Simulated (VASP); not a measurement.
## Mg3TiN3: single point with PBE

Crystal: Mg3TiN3.

```
Mg Ti N
1.0
     4.08630    0.00000    0.00000
     0.00000    4.08630    0.00000
     0.00000    0.00000    5.30771
Mg Ti N
3 1 3
Direct
  0.50000 0.50000 0.86482
  0.50000 0.00000 0.36069
  0.00000 0.50000 0.36069
  0.00000 0.00000 0.91021
  0.50000 0.00000 0.95982
  0.00000 0.50000 0.95982
  0.50000 0.50000 0.45976
```

The cell was generated, and may not be a known phase.

- Program: VASP 6.6.1
- Task: single point
- Functional: PBE
- Potentials or basis: VASP PAW PBE potentials, release 64 (Mg, Ti_sv, N)
- Cutoff: 600 eV
- k mesh: 3 × 3 × 2
- Occupations: gaussian, width 0.15 eV
- Spin: collinear spin
- Starting moments: [0.0, 0.0, 0.0, 1.0, 0.0, 0.0, 0.0] μB
- Dipole correction: no
- Further INCAR settings: ALGO = Normal; EDIFF = 1e-06; NBANDS = 30

| Item | Value |
| --- | --- |
| Pressure | -0.4 GPa |
| Largest force | 0.039 eV/Å |
| Net moment | 0.38 μB per cell |
| Site moments | Mg -0.00, +0.01 (each value once); Ti +0.12; N -0.01, +0.06 (each value once) μB |
| Valence electrons inside the program's atomic spheres | Mg 0.45, 0.40 (each value once); Ti 10.23; N 3.71, 3.65 (each value once) |

Forces on the atoms (eV/Å):
```
Mg   0.000  0.000  0.004
Mg   0.000  0.000 -0.027
Mg   0.000  0.000 -0.027
Ti   0.000  0.000  0.039
N    0.000  0.000  0.010
N    0.000  0.000  0.010
N    0.000  0.000 -0.008
```

Stress tensor (GPa, compression positive):
```
-0.34  0.00  0.00
 0.00 -0.34  0.00
 0.00  0.00 -0.55
```

Levels at points of the mesh, in eV from the Fermi level:
Spin up:
```csv
k point,band 13,band 14,band 15,band 16,band 17,band 18,band 19,band 20,band 21,band 22
"(0.00, 0.00, 0.00)",-1.71,-1.35,-0.30,-0.25,-0.25,0.91,1.32,1.32,2.83,3.68
"(0.00, 0.00, 0.50)",-2.15,-1.51,-0.26,-0.26,0.05,0.92,1.08,1.43,1.43,3.67
```
Spin down:
```
           k point  band 13  band 14  band 15  band 16  band 17  band 18  band 19  band 20
(0.00, 0.00, 0.00)    -1.63    -1.36    -0.25    -0.24    -0.24     0.97     1.40     1.40
(0.00, 0.00, 0.50)    -2.06    -1.52    -0.25    -0.25     0.29     0.99     1.40     1.51
```

Wall time 80 s on 1 thread of Intel Xeon 8481C, with other jobs on the host, peak memory 0.28 GiB.

Caveat: the k points lie up to 0.59 Å⁻¹ apart; a moment this small can come from the mesh or the smearing.
